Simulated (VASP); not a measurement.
# Sr2Ga2O3 (Pmmm) in VASP: single point with PBE

Aim: the single point of Sr2Ga2O3 with PBE.

All numbers are computed with VASP 6.6.1; they aren't measurements. Logs are shortened: lines on timing, memory, paths and dates and some standing lists are left out, and cuts for length are marked.

## Step 1: The cell of the first run

The structure is orthorhombic, space group Pmmm (No. 47). Conventional cell: a = 3.505 Å, b = 3.918 Å, c = 8.786 Å, α = 90.00°, β = 90.00°, γ = 90.00°. Sr (site symmetry mm2) has 6 O at 2.63 to 2.67 Å and 8 Ga at 3.31 to 3.55 Å and 2 Sr at 3.50 Å within 3.6 Å. Within 2.6 Å of Ga (site symmetry mmm) lie 4 O at 1.96 to 2.04 Å. Within 3.1 Å of Ga (site symmetry mmm) lie 2 O at 2.35 Å. Within 2.7 Å of O (site symmetry mmm) lie 2 Ga at 1.96 Å and 4 Sr at 2.67 Å. O (site symmetry mm2) has 2 Ga at 2.04 to 2.35 Å and 4 Sr at 2.63 Å within 2.7 Å.

## Step 2: Single point, PBE, collinear spin, ferromagnetic start (atoms taken out)

Contents of INCAR:

```
ALGO = Normal ; EDIFF = 1E-6
ENCUT = 520 ; GGA = PE
ISIF = 2 ; ISMEAR = 0
ISPIN = 2 ; LASPH = True
LCHARG = False ; LORBIT = 11
LREAL = False ; LWAVE = False
MAGMOM = 0 0 0 0 1 1 1 ; NBANDS = 45
NELM = 150 ; PREC = Accurate
SIGMA = 0.1
```

Contents of KPOINTS:

```
k-points
0
Gamma
  6 4 2
```

Contents of POSCAR:

```
Sr2Ga2O3
1.0
    3.5049711546      0.0000000000      0.0000000000
    0.0000000000      3.9178031123      0.0000000000
    0.0000000000      0.0000000000      8.7856050583
Sr Ga O
2 2 3
Direct
    0.5000000000      0.5000000000      0.2289605614
    0.5000000000      0.5000000000      0.7710394386
    0.0000000000      0.0000000000      0.0000000000
    0.0000000000      0.0000000000      0.5000000000
    0.0000000000      0.5000000000      0.0000000000
    0.0000000000      0.0000000000      0.2323157926
    0.0000000000      0.0000000000      0.7676842074
```

Potentials or basis: VASP PAW PBE potentials, release 64 (Sr_sv, Ga_d, O).

Started as:

```sh
$ cat potpaw_PBE.64/Sr_sv/POTCAR potpaw_PBE.64/Ga_d/POTCAR potpaw_PBE.64/O/POTCAR > POTCAR
$ mpirun -np 1 vasp_std > vasp.out
```

OUTCAR:

```text
EDIFF = 1E-6
   ENCUT = 520
   GGA = PE
   ISIF = 2
   ISMEAR = 0
   ISPIN = 2
   LASPH = True
   LORBIT = 11
   LREAL = False
   NELM = 150
   PREC = Accurate

 ion  position               nearest neighbor table
   1  0.500  0.500  0.229-   6 2.63   6 2.63   6 2.63   6 2.63   5 2.67   5 2.67   3 3.31   3 3.31
                             3 3.31   3 3.31   4 3.55   4 3.55   4 3.55   4 3.55   2 4.02   2 4.76
   2  0.500  0.500  0.771-   7 2.63   7 2.63   7 2.63   7 2.63   5 2.67   5 2.67   3 3.31   3 3.31
                             3 3.31   3 3.31   4 3.55   4 3.55   4 3.55   4 3.55   1 4.02   1 4.76
   3  0.000  0.000  0.000-   5 1.96   5 1.96   7 2.04   6 2.04   1 3.31   1 3.31   2 3.31   2 3.31
                             1 3.31   2 3.31   1 3.31   2 3.31
   4  0.000  0.000  0.500-   6 2.35   7 2.35   1 3.55   2 3.55   1 3.55   2 3.55   1 3.55   2 3.55
                             1 3.55   2 3.55
   5  0.000  0.500  0.000-   3 1.96   3 1.96   1 2.67   2 2.67   1 2.67   2 2.67
   6  0.000  0.000  0.232-   3 2.04   4 2.35   1 2.63   1 2.63   1 2.63   1 2.63
   7  0.000  0.000  0.768-   3 2.04   4 2.35   2 2.63   2 2.63   2 2.63   2 2.63

  LATTYP: Found a simple orthorhombic cell.
 ALAT       =     3.5049711546
 B/A-ratio  =     1.1177846948
 C/A-ratio  =     2.5066126569

  Lattice vectors:

 A1 = (   3.5049711546,   0.0000000000,   0.0000000000)
 A2 = (   0.0000000000,   3.9178031123,   0.0000000000)
 A3 = (   0.0000000000,   0.0000000000,   8.7856050583)

Analysis of symmetry for initial positions (statically):
=====================================================================
 Subroutine PRICEL returns:
 Original cell was already a primitive cell.

 Routine SETGRP: Setting up the symmetry group for a
 simple orthorhombic supercell.

 Subroutine GETGRP returns: Found  8 space group operations
 (whereof  8 operations were pure point group operations)
 out of a pool of  8 trial point group operations.

The static configuration has the point symmetry D_2h.

Analysis of symmetry for dynamics (positions and initial velocities):
=====================================================================
 Subroutine PRICEL returns:
 Original cell was already a primitive cell.

 Routine SETGRP: Setting up the symmetry group for a
 simple orthorhombic supercell.

 Subroutine GETGRP returns: Found  8 space group operations
 (whereof  8 operations were pure point group operations)
 out of a pool of  8 trial point group operations.

The dynamic configuration has the point symmetry D_2h.

[... 159 lines left out ...]

 number of electron      63.9999993 magnetization       0.0011667

 Free energy of the ion-electron system (eV)
  ---------------------------------------------------
  ext. energy  EPLUGINS =         0.00000000
  ---------------------------------------------------
  free energy    TOTEN  =       -36.18826288 eV

  energy without entropy =      -36.17690787  energy(sigma->0) =      -36.18258538

 E-fermi :   4.2174     XC(G=0): -10.1389

 val. band max:        4.2108189389   @ k =   0.1667   0.0000   0.0000
 cond. band min:       4.2179058541   @ k =   0.5000   0.5000   0.5000
 fundamental gap:      0.0070869152
 Fermi energy:         4.2174442528

 spin component 1

 k-point     1 :       0.0000    0.0000    0.0000
  band No.  band energies     occupation
      1     -30.7552      1.00000
      2     -30.7455      1.00000
      3     -15.5874      1.00000
      4     -14.1229      1.00000
      5     -13.9152      1.00000
      6     -12.8899      1.00000
[... 1117 lines left out ...]
     43      11.4317      0.00000
     44      11.7896      0.00000
 Fermi energy:         4.2174442528

 spin component 2

 k-point     1 :       0.0000    0.0000    0.0000
  band No.  band energies     occupation
      1     -30.7552      1.00000
      2     -30.7454      1.00000
      3     -15.5872      1.00000
      4     -14.1228      1.00000
      5     -13.9150      1.00000
      6     -12.8899      1.00000
[... 1117 lines left out ...]
     43      11.4316      0.00000
     44      11.7896      0.00000
 [bands above 44 left out]

------------------------ aborting loop because EDIFF is reached ----------------------------------------

  FORCE on cell =-STRESS in cart. coord.  units (eV):
  Direction    XX          YY          ZZ          XY          YZ          ZX
  --------------------------------------------------------------------------------------
  -------------------------------------------------------------------------------------
  Total        0.3185478      0.5196013      0.3286196      0.0000000      0.0000000      0.0000000
  in kB        4.2304483      6.9005241      4.3642063      0.0000000      0.0000000      0.0000000
  external PRESSURE =       5.1650596 kB  Pullay stress =       0.0000000 kB

 VOLUME and BASIS-vectors are now :
 -----------------------------------------------------------------------------
  energy-cutoff  :      520.00
  volume of cell :      120.64
      direct lattice vectors                 reciprocal lattice vectors
     3.504971155  0.000000000  0.000000000     0.285309053  0.000000000  0.000000000
     0.000000000  3.917803112  0.000000000     0.000000000  0.255245088  0.000000000
     0.000000000  0.000000000  8.785605058     0.000000000  0.000000000  0.113822553

 POSITION                                       TOTAL-FORCE (eV/Angst)
 -----------------------------------------------------------------------------------
      1.75249      1.95890      2.01156         0.000000      0.000000      0.038336
      1.75249      1.95890      6.77405         0.000000     -0.000000     -0.038336
      0.00000      0.00000      0.00000         0.000000     -0.000000      0.000000
      0.00000      0.00000      4.39280         0.000000     -0.000000      0.000000
      0.00000      1.95890      0.00000         0.000000     -0.000000      0.000000
      0.00000      0.00000      2.04103         0.000000     -0.000000      0.050718
      0.00000      0.00000      6.74457         0.000000     -0.000000     -0.050718
 -----------------------------------------------------------------------------------
    total drift:                               -0.000000      0.000000     -0.000000

  FREE ENERGIE OF THE ION-ELECTRON SYSTEM (eV)
  ---------------------------------------------------
  free  energy   TOTEN  =       -36.1882628847 eV

  energy  without entropy=      -36.1769078656  energy(sigma->0) =      -36.18258538

 total charge

# of ion       s       p       d       tot
------------------------------------------
    1        2.008   5.794   0.227   8.029
    2        2.008   5.794   0.227   8.029
    3        0.812   0.678  10.140  11.629
    4        1.062   0.421   9.948  11.432
    5        1.571   3.442   0.000   5.013
    6        1.571   3.383   0.000   4.955
    7        1.571   3.383   0.000   4.955
--------------------------------------------------
tot         10.602  22.896  20.543  54.041

 magnetization (x)

# of ion       s       p       d       tot
------------------------------------------
    1       -0.000   0.000   0.000   0.000
    2       -0.000   0.000   0.000   0.000
    3        0.000   0.000   0.000   0.000
    4       -0.000  -0.000   0.000  -0.000
    5        0.000   0.000   0.000   0.000
    6       -0.000   0.000   0.000   0.000
    7       -0.000   0.000   0.000   0.000
--------------------------------------------------
tot          0.000   0.000   0.000   0.000
```

stdout:

```text
POSCAR found type information on POSCAR SrGaO
 POSCAR found :  3 types and       7 ions
 scaLAPACK will be used
 LDA part: xc-table for (Slater+PW92), standard interpolation
 POSCAR, INCAR and KPOINTS ok, starting setup
 FFT: planning ... GRIDC
 FFT: planning ... GRID_SOFT
 FFT: planning ... GRID
 WAVECAR not read
 entering main loop
```

Run time: 6 min. Hardware: 1 thread of Intel Xeon (Emerald Rapids), shared host; peak memory 0.4 GiB.

Results:

```
Free energy                                           : -36.1883 eV
Pressure                                              : 0.5 GPa
Largest force                                         : 0.051 eV/Å
Band gap on the k mesh                                : zero (filled and empty bands overlap)
Net moment                                            : 0.00 μB per cell
Valence electrons inside the program's atomic spheres : Sr 8.03; Ga 11.63, 11.43; O 5.01, 4.96 (each value once)
```

Forces on the atoms (eV/Å):
```
Sr   0.000  0.000  0.038
Sr   0.000  0.000 -0.038
Ga   0.000  0.000  0.000
Ga   0.000  0.000  0.000
O    0.000  0.000  0.000
O    0.000  0.000  0.051
O    0.000  0.000 -0.051
```

Stress tensor (GPa, compression positive):
```
0.42 0.00 0.00
0.00 0.69 0.00
0.00 0.00 0.44
```

Caveat: the k points lie up to 0.40 Å⁻¹ apart, too coarse for converged energies and pressures of a metal; the cell differs from its parent crystal (atoms taken out).
